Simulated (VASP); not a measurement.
# MnF2 (P4_2/mnm) in VASP: a series of runs, part 2 of 2

VASP 6.6.1. The steps go on from the part before.

### 3 Single point, PBE, collinear spin, antiferromagnetic start

INCAR

```
ALGO = Normal
EDIFF = 1E-7
ENCUT = 520
GGA = PE
ISIF = 2
ISMEAR = -1
ISPIN = 2
LASPH = T
LCHARG = F
LMAXMIX = 4
LORBIT = 11
LREAL = F
LWAVE = F
MAGMOM = 0 0 0 0 4.5 -4.5
NBANDS = 40
NELM = 150
PREC = Accurate
SIGMA = 0.05
```

KPOINTS

```
k-points
0
Gamma
  5 5 7
```

POSCAR

```
MnF2
1.0
    4.8509000000      0.0000000000      0.0000000000
    0.0000000000      4.8509000000      0.0000000000
    0.0000000000      0.0000000000      3.3043000000
F Mn
4 2
Direct
    0.3046000000      0.3046000000      0.0000000000
    0.1954000000      0.8046000000      0.5000000000
    0.6954000000      0.6954000000      0.0000000000
    0.8046000000      0.1954000000      0.5000000000
    0.0000000000      0.0000000000      0.0000000000
    0.5000000000      0.5000000000      0.5000000000
```

Potentials or basis: VASP PAW PBE potentials, release 64 (F, Mn_pv).

Command:

```
cat potpaw_PBE.64/F/POTCAR potpaw_PBE.64/Mn_pv/POTCAR > POTCAR
mpirun -np 1 vasp_std > vasp.out
```

OUTCAR:

```text
EDIFF = 1E-7
   ENCUT = 520
   GGA = PE
   ISIF = 2
   ISMEAR = -1
   ISPIN = 2
   LASPH = T
   LORBIT = 11
   LREAL = F
   NELM = 150
   PREC = Accurate

 ion  position               nearest neighbor table
   1  0.305  0.305  0.000-   5 2.09   6 2.13   6 2.13
   2  0.195  0.805  0.500-   6 2.09   5 2.13   5 2.13
   3  0.695  0.695  0.000-   5 2.09   6 2.13   6 2.13
   4  0.805  0.195  0.500-   6 2.09   5 2.13   5 2.13
   5  0.000  0.000  0.000-   1 2.09   3 2.09   2 2.13   4 2.13   2 2.13   4 2.13
   6  0.500  0.500  0.500-   2 2.09   4 2.09   3 2.13   1 2.13   1 2.13   3 2.13

  LATTYP: Found a simple tetragonal cell.
 ALAT       =     4.8509000000
 C/A-ratio  =     0.6811725659

  Lattice vectors:

 A1 = (   4.8509000000,   0.0000000000,   0.0000000000)
 A2 = (   0.0000000000,   4.8509000000,   0.0000000000)
 A3 = (   0.0000000000,   0.0000000000,   3.3043000000)

Analysis of symmetry for initial positions (statically):
=====================================================================
 Subroutine PRICEL returns:
 Original cell was already a primitive cell.

 Routine SETGRP: Setting up the symmetry group for a
 simple tetragonal supercell.

 Subroutine GETGRP returns: Found 16 space group operations
 (whereof  8 operations were pure point group operations)
 out of a pool of 16 trial point group operations.

The static configuration has the point symmetry D_2h.
 The point group associated with its full space group is D_4h.

Analysis of symmetry for dynamics (positions and initial velocities):
=====================================================================
 Subroutine PRICEL returns:
 Original cell was already a primitive cell.

 Routine SETGRP: Setting up the symmetry group for a
 simple tetragonal supercell.

 Subroutine GETGRP returns: Found 16 space group operations
 (whereof  8 operations were pure point group operations)
 out of a pool of 16 trial point group operations.

[... 178 lines left out ...]

 spin component 1

 k-point     1 :       0.0000    0.0000    0.0000
  band No.  band energies     occupation
      1     -46.6081      1.00000
      2     -46.5391      1.00000
      3     -46.5306      1.00000
      4     -41.6911      1.00000
      5     -41.6256      1.00000
      6     -41.6169      1.00000
[... 997 lines left out ...]
     38      12.9351      0.00000
     39      13.4711      0.00000
 Fermi energy:         3.9990013113

 spin component 2

 k-point     1 :       0.0000    0.0000    0.0000
  band No.  band energies     occupation
      1     -46.6081      1.00000
      2     -46.5391      1.00000
      3     -46.5306      1.00000
      4     -41.6911      1.00000
      5     -41.6256      1.00000
      6     -41.6169      1.00000
[... 997 lines left out ...]
     38      13.1243      0.00000
     39      13.2237      0.00000
 [bands above 39 left out]

------------------------ aborting loop because EDIFF is reached ----------------------------------------

  FORCE on cell =-STRESS in cart. coord.  units (eV):
  Direction    XX          YY          ZZ          XY          YZ          ZX
  --------------------------------------------------------------------------------------
  -------------------------------------------------------------------------------------
  Total        1.8001875      1.8001875      1.8486690      0.0000000      0.0000000      0.0000000
  in kB       37.0940464     37.0940464     38.0930401      0.0000000      0.0000000      0.0000000
  external PRESSURE =      37.4270443 kB  Pullay stress =       0.0000000 kB

 VOLUME and BASIS-vectors are now :
 -----------------------------------------------------------------------------
  energy-cutoff  :      520.00
  volume of cell :       77.75
      direct lattice vectors                 reciprocal lattice vectors
     4.850900000  0.000000000  0.000000000     0.206147313  0.000000000  0.000000000
     0.000000000  4.850900000  0.000000000     0.000000000  0.206147313  0.000000000
     0.000000000  0.000000000  3.304300000     0.000000000  0.000000000  0.302635959

 POSITION                                       TOTAL-FORCE (eV/Angst)
 -----------------------------------------------------------------------------------
      1.47758      1.47758      0.00000        -0.057366     -0.057366      0.000000
      0.94787      3.90303      1.65215         0.057366     -0.057366      0.000000
      3.37332      3.37332      0.00000         0.057366      0.057366      0.000000
      3.90303      0.94787      1.65215        -0.057366      0.057366      0.000000
      0.00000      0.00000      0.00000         0.000000      0.000000      0.000000
      2.42545      2.42545      1.65215         0.000000      0.000000      0.000000
 -----------------------------------------------------------------------------------
    total drift:                                0.000000      0.000000     -0.000000

  FREE ENERGIE OF THE ION-ELECTRON SYSTEM (eV)
  ---------------------------------------------------
  free  energy   TOTEN  =       -39.3997689584 eV

  energy  without entropy=      -39.3997689583  energy(sigma->0) =      -39.39976896

 total charge

# of ion       s       p       d       tot
------------------------------------------
    1        1.736   4.367   0.000   6.102
    2        1.736   4.367   0.000   6.102
    3        1.736   4.367   0.000   6.102
    4        1.736   4.367   0.000   6.102
    5        0.164   6.148   4.965  11.276
    6        0.164   6.148   4.965  11.276
--------------------------------------------------
tot          7.270  29.762   9.930  46.962

 magnetization (x)

# of ion       s       p       d       tot
------------------------------------------
    1       -0.003  -0.025   0.000  -0.027
    2        0.003   0.025   0.000   0.027
    3       -0.003  -0.025   0.000  -0.027
    4        0.003   0.025   0.000   0.027
    5        0.017   0.016   4.499   4.532
    6       -0.017  -0.016  -4.499  -4.532
--------------------------------------------------
tot         -0.000   0.000  -0.000  -0.000
```

OSZICAR:

```text
N       E                     dE             d eps       ncg     rms          rms(c)
DAV:   1     0.677596590324E+03    0.67760E+03   -0.30152E+04  3944   0.153E+03
DAV:   2     0.174995949026E+02   -0.66010E+03   -0.61761E+03  3976   0.464E+02
DAV:   3    -0.420633317303E+02   -0.59563E+02   -0.58787E+02  4440   0.151E+02
DAV:   4    -0.430199604650E+02   -0.95663E+00   -0.95596E+00  4120   0.209E+01
DAV:   5    -0.430311070441E+02   -0.11147E-01   -0.11146E-01  4376   0.228E+00    0.210E+01
DAV:   6    -0.393123474478E+02    0.37188E+01   -0.14641E+01  4432   0.297E+01    0.154E+01
DAV:   7    -0.393855259483E+02   -0.73179E-01   -0.11788E+00  3888   0.822E+00    0.104E+01
DAV:   8    -0.392841104548E+02    0.10142E+00   -0.19011E-01  4320   0.373E+00    0.413E+00
DAV:   9    -0.393979969806E+02   -0.11389E+00   -0.40656E-02  4176   0.194E+00    0.821E-01
DAV:  10    -0.393992239738E+02   -0.12270E-02   -0.78202E-03  4240   0.520E-01    0.139E-01
DAV:  11    -0.393995414316E+02   -0.31746E-03   -0.28944E-04  4232   0.128E-01    0.729E-02
DAV:  12    -0.393997332851E+02   -0.19185E-03   -0.10382E-04  3912   0.676E-02    0.397E-02
DAV:  13    -0.393997652784E+02   -0.31993E-04   -0.14972E-05  4400   0.301E-02    0.848E-03
DAV:  14    -0.393997683131E+02   -0.30347E-05   -0.31132E-06  4072   0.131E-02    0.325E-03
DAV:  15    -0.393997687012E+02   -0.38801E-06   -0.51272E-07  4008   0.471E-03    0.169E-03
DAV:  16    -0.393997689161E+02   -0.21498E-06   -0.10919E-07  3176   0.214E-03    0.538E-04
DAV:  17    -0.393997689584E+02   -0.42289E-07   -0.78034E-09  2408   0.699E-04
   1 F= -.39399769E+02 E0= -.39399769E+02  d E =-.118911E-09  mag=     0.0000
```

stdout:

```text
POSCAR found type information on POSCAR F Mn
 POSCAR found :  2 types and       6 ions
 scaLAPACK will be used
 LDA part: xc-table for (Slater+PW92), standard interpolation
 POSCAR, INCAR and KPOINTS ok, starting setup
 FFT: planning ... GRIDC
 FFT: planning ... GRID_SOFT
 FFT: planning ... GRID
 WAVECAR not read
 entering main loop
```

It took 80 s on 1 thread of Intel Xeon 8481C, shared host; peak memory 0.27 GiB.

What came out:

- Free energy: -39.3998 eV
- Pressure: 3.7 GPa
- Largest force: 0.081 eV/Å
- Band gap on the k mesh: 2.20 eV (least direct gap 2.26 eV)
- Net moment: 0.00 μB per cell
- Site moments: F -0.03, +0.03 (each value once); Mn +4.53, -4.53 μB
- Valence electrons inside the program's atomic spheres: F 6.10; Mn 11.28

Forces on the atoms (eV/Å):
```
F   -0.057 -0.057  0.000
F    0.057 -0.057  0.000
F    0.057  0.057  0.000
F   -0.057  0.057  0.000
Mn   0.000  0.000  0.000
Mn   0.000  0.000  0.000
```

Caveat: the cell stands under pressure. A k mesh can miss the band edges.
